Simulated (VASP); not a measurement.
Write the native input for VASP 6.6.1 that does the following.

- Task: single point
- Functional: PBE
- Potentials or basis: VASP PAW PBE potentials, release 64 (Hf_pv, I, H)
- Cutoff: 400 eV
- k mesh: 5 × 5 × 1
- Occupations: fermi-dirac, width 0.05 eV
- Spin: no spin polarisation
- Dipole correction: yes
- Further INCAR settings: ALGO = Normal; EDIFF = 1e-06; NBANDS = 77; NELMDL = -8

The structure of Hf12HI lies in POSCAR:

```
Hf12HI
1.0
    6.2527034153      0.0000000000      0.0000000000
   -2.0842344718      5.8951053143      0.0000000000
    0.0000000000      0.0000000000     24.8309109602
Hf I H
12 1 1
Direct
    0.2500000000      0.2500000000      0.3221790780
    0.2500000000      0.7500000000      0.3221790780
    0.7500000000      0.2500000000      0.3221790780
    0.7500000000      0.7500000000      0.3221790780
    0.5000000000      0.5000000000      0.4249806017
    0.5000000000      0.0000000000      0.4249806017
    0.0000000000      0.5000000000      0.4249806017
    0.0000000000      0.0000000000      0.4249806017
    0.7500000000      0.7500000000      0.5277821253
    0.7500000000      0.2500000000      0.5277821253
    0.2500000000      0.7500000000      0.5277821253
    0.2500000000      0.2500000000      0.5277821253
    0.9166666667      0.5833333333      0.6745991312
    0.9166666667      0.5833333333      0.6051051040
```

One way to write it, as run:

INCAR

```
SYSTEM = Hf12HI
PREC = Accurate
ENCUT = 400
EDIFF = 1E-6
ISMEAR = -1
SIGMA = 0.05
LREAL = .False.
LASPH = .True.
NELM = 120
ALGO = Normal
ISIF = 2
LWAVE = .False.
LCHARG = .False.
LDIPOL = .True.
IDIPOL = 3
DIPOL = 0.5 0.5 0.456
GGA = PE
NBANDS = 77
GGA_COMPAT = .False.
NELMDL = -8
```

KPOINTS

```
Automatic mesh
0
Gamma
  5 5 1
  0 0 0
```

Potentials or basis: VASP PAW PBE potentials, release 64 (Hf_pv, I, H).

The run is started by

```bash
$ cat potpaw_PBE.64/Hf_pv/POTCAR potpaw_PBE.64/I/POTCAR potpaw_PBE.64/H/POTCAR > POTCAR
$ mpirun -np 1 vasp_std > vasp.out
```

It gave:

* Largest force: 1.167 eV/Å
* Band gap on the k mesh: zero (bands 64 and 65 overlap by 0.39 eV)

Caveat: spin-orbit coupling is left out, which moves the levels of the heavy elements.

It took 38 min on 1 thread of Intel Xeon 8259CL, with other jobs on the host, peak memory 0.79 GiB.
